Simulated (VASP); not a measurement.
# Te2Mo in VASP: further runs, part 2 of 2

VASP 6.6.1. The steps go on from the part before.

### 3 Single point, LDA

This run uses another cell than the first one.

INCAR

```
PREC = Accurate
ENCUT = 500
EDIFF = 1E-6
ISMEAR = 0
SIGMA = 0.05
LREAL = False
LASPH = True
NELM = 120
ALGO = Normal
ISIF = 2
LWAVE = False
LCHARG = False
GGA = CA
NBANDS = 20
GGA_COMPAT = False
```

KPOINTS

```
regular mesh
0
Gamma
  9 9 2
```

POSCAR

```
Te2Mo
1.0
    3.3800000000      0.0000000000      0.0000000000
   -1.6900000000      2.9271658648      0.0000000000
    0.0000000000      0.0000000000     17.0829000000
Te Mo
2 1
Direct
    0.3333333333      0.6666666667      0.8975436080
    0.3333333333      0.6666666667      0.1024563920
    0.0000000000      0.0000000000      0.0000000000
```

Potentials or basis: VASP PAW LDA potentials, release 64 (Te, Mo_sv).

The run is started by

```sh
cat potpaw_LDA.64/Te/POTCAR potpaw_LDA.64/Mo_sv/POTCAR > POTCAR
mpirun -np 1 vasp_std > vasp.out
```

OUTCAR:

```text
PREC = Accurate
   ENCUT = 500
   EDIFF = 1E-6
   ISMEAR = 0
   LREAL = False
   LASPH = True
   NELM = 120
   ISIF = 2
   GGA = CA

 ion  position               nearest neighbor table
   1  0.333  0.667  0.898-   3 2.62   3 2.62   3 2.62   2 3.50
   2  0.333  0.667  0.102-   3 2.62   3 2.62   3 2.62   1 3.50
   3  0.000  0.000  0.000-   1 2.62   2 2.62   1 2.62   2 2.62   1 2.62   2 2.62

  LATTYP: Found a hexagonal cell.
 ALAT       =     3.3800000000
 C/A-ratio  =     5.0541124260

  Lattice vectors:

 A1 = (   3.3800000000,   0.0000000000,   0.0000000000)
 A2 = (  -1.6900000000,   2.9271658648,   0.0000000000)
 A3 = (   0.0000000000,   0.0000000000,  17.0829000000)

Analysis of symmetry for initial positions (statically):
=====================================================================
 Subroutine PRICEL returns:
 Original cell was already a primitive cell.

 Routine SETGRP: Setting up the symmetry group for a
 hexagonal supercell.

 Subroutine GETGRP returns: Found 12 space group operations
 (whereof 12 operations were pure point group operations)
 out of a pool of 24 trial point group operations.

The static configuration has the point symmetry D_3h.

Analysis of symmetry for dynamics (positions and initial velocities):
=====================================================================
 Subroutine PRICEL returns:
 Original cell was already a primitive cell.

 Routine SETGRP: Setting up the symmetry group for a
 hexagonal supercell.

 Subroutine GETGRP returns: Found 12 space group operations
 (whereof 12 operations were pure point group operations)
 out of a pool of 24 trial point group operations.

The dynamic configuration has the point symmetry D_3h.

 Subroutine INISYM returns: Found 12 space group operations
 (whereof 12 operations are pure point group operations),
 and found     1 'primitive' translations

[... 112 lines left out ...]
   IALGO  =     38    algorithm
   IMIX   =      4    mixing-type and parameters
     AMIX     =   0.40;   BMIX     =  1.00
     AMIX_MAG =   1.60;   BMIX_MAG =  1.00
  volume/ion in A,a.u.               =      56.34       380.19
  Fermi-wavevector in a.u.,A,eV,Ry     =   0.877184  1.657638 10.469029  0.769452
  Thomas-Fermi vector in A             =   1.997097
   LORBIT       =      0    0 simple, 1 ext, 2 COOP (PROOUT), +10 PAW based schemes
   GGA     = CA    functional components
   LHFCALC =     F    Hartree Fock is set to
   AEXX    =    0.0000 exact exchange contribution
   IVDW    =     0    specifies the selected vdW correction
   LEPSILON=     F    determine dielectric tensor
   LRPA    =     F    only Hartree local field effects (RPA)
 non-spin polarized calculation
 Gauss-broadening in eV      SIGMA  =   0.05
  energy-cutoff  :      500.00
  volume of cell :      169.02
 maximum number of plane-waves:      4312
 NGX is ok and might be reduce to    28

 number of electron      25.9999998 magnetization

 Free energy of the ion-electron system (eV)
  ---------------------------------------------------
  ext. energy  EPLUGINS =         0.00000000
  ---------------------------------------------------
  free energy    TOTEN  =       -20.30957549 eV

  energy without entropy =      -20.30957549  energy(sigma->0) =      -20.30957549

 E-fermi :   0.7581     XC(G=0):  -5.1371

 val. band max:        0.5193673540   @ k =   0.3333   0.3333   0.0000
 cond. band min:       1.9124801254   @ k =   0.3333   0.3333   0.5000
 fundamental gap:      1.3931127715
 Fermi energy:         0.7580504081

 k-point     1 :       0.0000    0.0000    0.0000
  band No.  band energies     occupation
      1     -59.5388      2.00000
      2     -34.0162      2.00000
      3     -33.7665      2.00000
      4     -33.7665      2.00000
      5     -12.7454      2.00000
      6     -11.5902      2.00000
[... 541 lines left out ...]
     19       6.0319      0.00000
     20       8.0651      0.00000

------------------------ aborting loop because EDIFF is reached ----------------------------------------

  FORCE on cell =-STRESS in cart. coord.  units (eV):
  Direction    XX          YY          ZZ          XY          YZ          ZX
  --------------------------------------------------------------------------------------
  -------------------------------------------------------------------------------------
  Total        3.9753106      3.9753106      4.7868318      0.0000000      0.0000000      0.0000000
  in kB       37.6839148     37.6839148     45.3767219      0.0000000      0.0000000      0.0000000
  external PRESSURE =      40.2481838 kB  Pullay stress =       0.0000000 kB

 VOLUME and BASIS-vectors are now :
 -----------------------------------------------------------------------------
  energy-cutoff  :      500.00
  volume of cell :      169.02
      direct lattice vectors                 reciprocal lattice vectors
     3.380000000  0.000000000  0.000000000     0.295857988  0.170813689  0.000000000
    -1.690000000  2.927165865  0.000000000     0.000000000  0.341627378  0.000000000
     0.000000000  0.000000000 17.082900000     0.000000000  0.000000000  0.058538070

 POSITION                                       TOTAL-FORCE (eV/Angst)
 -----------------------------------------------------------------------------------
     -0.00000      1.95144     15.33265         0.000000      0.000000     -1.371113
     -0.00000      1.95144      1.75025        -0.000000     -0.000000      1.371113
      0.00000      0.00000      0.00000         0.000000     -0.000000      0.000000
 -----------------------------------------------------------------------------------
    total drift:                                0.000000     -0.000000     -0.000000

  FREE ENERGIE OF THE ION-ELECTRON SYSTEM (eV)
  ---------------------------------------------------
  free  energy   TOTEN  =       -20.3095754906 eV

  energy  without entropy=      -20.3095754906  energy(sigma->0) =      -20.30957549
```

OSZICAR:

```text
N       E                     dE             d eps       ncg     rms          rms(c)
DAV:   1     0.144208168942E+03    0.14421E+03   -0.11478E+04  1216   0.102E+03
DAV:   2    -0.126730019831E+02   -0.15688E+03   -0.15293E+03  1260   0.239E+02
DAV:   3    -0.207677686381E+02   -0.80948E+01   -0.80238E+01  1204   0.466E+01
[... 14 lines left out ...]
DAV:  18    -0.203095636297E+02   -0.31158E-04   -0.10371E-06   876   0.305E-03    0.252E-03
DAV:  19    -0.203095730025E+02   -0.93728E-05   -0.29240E-07   844   0.211E-03    0.235E-03
DAV:  20    -0.203095740831E+02   -0.10806E-05   -0.24301E-08   684   0.740E-04    0.935E-04
DAV:  21    -0.203095754026E+02   -0.13195E-05   -0.58376E-08   720   0.750E-04    0.611E-04
DAV:  22    -0.203095754906E+02   -0.88011E-07   -0.62255E-09   688   0.453E-04
   1 F= -.20309575E+02 E0= -.20309575E+02  d E =-.883727E-13
```

Wall time 1.8 min (1 thread of Intel Xeon (Emerald Rapids), shared host); peak memory 0.28 GiB.

Results:

```
Free energy            : -20.3096 eV
Largest force          : 1.371 eV/Å
Band gap on the k mesh : 1.39 eV
```

Forces in eV/Å, atoms in the order of the input:
```
Te   0.000  0.000 -1.371
Te   0.000  0.000  1.371
Mo   0.000  0.000  0.000
```

Levels at points of the mesh, in eV from the valence-band top:
```tsv
k point	band 9	band 10	band 11	band 12	band 13	band 14	band 15	band 16	band 17	band 18
(0.00, 0.00, 0.00)	-1.77	-1.77	-0.83	-0.83	-0.65	3.80	3.80	4.22	4.22	4.44
(0.00, 0.00, 0.50)	-1.77	-1.77	-0.83	-0.83	-0.65	3.80	3.80	4.22	4.22	4.57
```

Caveat: there is no dipole correction, which matters where the two faces differ; spin-orbit coupling is left out, which moves the levels of the heavy elements.

### 4 Single point, LDA

INCAR

```
ALGO = Normal
EDIFF = 1E-6
ENCUT = 500
GGA_COMPAT = F
ISIF = 2
ISMEAR = 0
LASPH = T
LCHARG = T
LELF = T
LREAL = F
LVHAR = T
LWAVE = F
NBANDS = 20
NELM = 120
PREC = Accurate
SIGMA = 0.05
```

KPOINTS

```
k-points
0
Gamma
  9 9 2
```

POSCAR: that of step 3 with these lines changed.

```diff
@@ -4,3 +4,3 @@
    -1.6900000000      2.9271658648      0.0000000000
-    0.0000000000      0.0000000000     17.0829000000
+    0.0000000000      0.0000000000     17.9589000000
 Te Mo
```

The run is started by

```sh
cat potpaw_LDA.64/Te/POTCAR potpaw_LDA.64/Mo_sv/POTCAR > POTCAR
mpirun -np 1 vasp_std > vasp.out
```

It took 2.9 min on 1 thread of Intel Xeon 8481C, shared host; peak memory 0.29 GiB.

It converged, with:

```yaml
Free_energy: -20.4194 eV
Largest_force: 0.089 eV/Å
Band_gap_on_the_k_mesh: 1.17 eV (least direct gap 1.49 eV)
```

Forces on the atoms (eV/Å):
```
Te   0.000  0.000  0.089
Te   0.000  0.000 -0.089
Mo   0.000  0.000  0.000
```

Levels at points of the mesh, in eV from the valence-band top:
```tsv
k point	band 10	band 11	band 12	band 13	band 14	band 15	band 16	band 17
(0.00, 0.00, 0.00)	-1.53	-0.97	-0.70	-0.70	3.60	3.60	3.89	3.89
(0.00, 0.00, 0.50)	-1.53	-0.97	-0.70	-0.70	3.60	3.60	3.89	3.89
```

Caveat: there is no dipole correction, which matters where the two faces differ; spin-orbit coupling is left out, which moves the levels of the heavy elements.

### 5 Summary

| cell | gap on the mesh (eV) | largest force (eV/Å) |
| --- | --- | --- |
| a = 3.467, b = 3.467, c = 17.083 Å, angles 90.0, 90.0, 120.0°, 3 atoms | 1.18 | 0.76 |
| a = 3.380, b = 3.380, c = 17.083 Å, angles 90.0, 90.0, 120.0°, 3 atoms | 1.39 | 1.37 |
| a = 3.380, b = 3.380, c = 17.959 Å, angles 90.0, 90.0, 120.0°, 3 atoms | 1.17 | 0.09 |

Alike in all rows: task single point; level LDA; potentials or basis VASP PAW LDA potentials, release 64 (Te, Mo_sv); no spin polarisation; k mesh 9 × 9 × 2; cutoff (eV) 500; smearing gaussian 0.05 eV.

Caveats: there is no dipole correction, which matters where the two faces differ; spin-orbit coupling is left out, which moves the levels of the heavy elements.

Total energies depend on the potentials used, so only differences within one code and one set of settings carry meaning.
